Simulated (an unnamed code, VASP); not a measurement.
IrRh2: VASP beside the unnamed code

```xyz
6
Lattice="2.7358 0.0000 0.0000 -1.3679 2.3693 0.0000 0.0000 0.0000 13.2326" Properties=species:S:1:pos:R:3 pbc="T T T"
Ir    0.0000    1.5795    3.3082
Ir    1.3679    0.7898    9.9245
Rh    0.0000    1.5795   12.1226
Rh    0.0000    1.5795    7.7263
Rh    1.3679    0.7898    1.1100
Rh    1.3679    0.7898    5.5063
```

Alike in both runs: functional PBE; k mesh 18 × 18 × 4; occupations fermi-dirac, width 0.15 eV; no spin polarisation.

The unnamed code relaxed the structure, and its values are those at the end. VASP's run is a single point on that final structure, the one shown.

|  | VASP | unnamed code |
| --- | --- | --- |
| version | VASP 6.6.1 | unnamed code |
| potentials or method | VASP PAW PBE potentials, release 64 (Ir, Rh_pv) | scalar-relativistic, plane waves, PAW |
| plane-wave cutoff (eV) | 500 | 420 |
| valence electrons in the cell | 78 | 102 |

The unnamed code gave:

* gap on the k mesh at the Fermi level (eV): none
* pressure (GPa): 0.0
* rms of the force components (eV/Å): 0.000

Task: What did VASP give for the same quantities?

Result: gap on the k mesh at the Fermi level (eV): none; pressure (GPa): 0.2; rms of the force components (eV/Å): 0.011.

A gap of «none» marks a metal or a gap that the smearing closes. With one functional, cell and mesh, what is left measures potentials, basis and numerics. VASP's potentials hold 78 valence electrons a cell and the unnamed code's 102, so a difference there can come from the potentials and not from the codes.

Spin-orbit coupling is off throughout.

Time and hardware:

|  | VASP | unnamed code |
| --- | --- | --- |
| wall time | not given | 238 s |
| run on | 1 core | 1 thread |
| processor | virtual AMD Turin | Intel Xeon Platinum 8259CL (Skylake/Cascade Lake) |
| launch command | `mpirun -np 1 vasp_std > vasp.out` | `dft run input.yaml --threads 1 --pin off --max-ram 2560MiB --backend cpu --events-out ev --progress --plain --runs-dir out` |

Each run was timed once on a host shared with other jobs, which can slow it. The unnamed code's time covers its whole relaxation, of 6 steps. The unnamed code was a development build.
